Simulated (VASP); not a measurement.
Wanted: the native input for a VASP 6.6.1 run.

```yaml
Task: single point
Functional: PBE
Potentials_or_basis: VASP PAW PBE potentials, release 64 (Hf_pv, As)
Cutoff: 500 eV
k_mesh: 4 × 4 × 4
Occupations: gaussian, width 0.1 eV
Spin: no spin polarisation
Dipole_correction: no
Further_INCAR_settings: ALGO = Normal; EDIFF = 1e-06; NBANDS = 20
```

The structure of HfAs3 lies in POSCAR:

```
HfAs3
1.0
    0.0000000000      3.3739387384      3.3739387384
    3.3739387384      0.0000000000      3.3739387384
    3.3739387384      3.3739387384      0.0000000000
Hf As
1 3
Direct
    0.0000000000      0.0000000000      0.0000000000
    0.5000000000      0.5000000000      0.5000000000
    0.2500000000      0.2500000000      0.2500000000
    0.7500000000      0.7500000000      0.7500000000
```

The input as run:

INCAR

```
PREC     = Accurate       # precision mode
ENCUT    = 500            # plane-wave cutoff, eV
EDIFF    = 1E-6           # SCF threshold, eV
ISMEAR   = 0              # smearing method
SIGMA    = 0.1            # smearing width, eV
LREAL    = False          # projectors in reciprocal space
LASPH    = True           # aspherical terms in the spheres
NELM     = 120            # most SCF steps
ALGO     = Normal         # electronic algorithm
ISIF     = 2              # what is computed and relaxed
LWAVE    = False          # write WAVECAR
LCHARG   = False          # write CHGCAR
GGA      = PE             # functional
NBANDS   = 20             # bands
GGA_COMPAT= False
```

KPOINTS

```
Automatic mesh
0
Gamma
  4 4 4
```

Potentials or basis: VASP PAW PBE potentials, release 64 (Hf_pv, As).

Run with:

```bash
$ cat potpaw_PBE.64/Hf_pv/POTCAR potpaw_PBE.64/As/POTCAR > POTCAR
$ mpirun -np 1 vasp_std > vasp.out
```

It gave:

- Pressure: -0.3 GPa
- Band gap on the k mesh: zero (an odd number of electrons rules out a gap without spin polarisation)

Caveat: the k points lie up to 0.40 Å⁻¹ apart, too coarse for converged energies and pressures of a metal; spin-orbit coupling is left out, which moves the levels of the heavy elements; an odd number of electrons without spin polarisation forces a metal; a magnetic or distorted state may lie lower.

It took 21 s on 1 thread of Intel Xeon 8481C (shared host), peak memory 0.2 GiB.
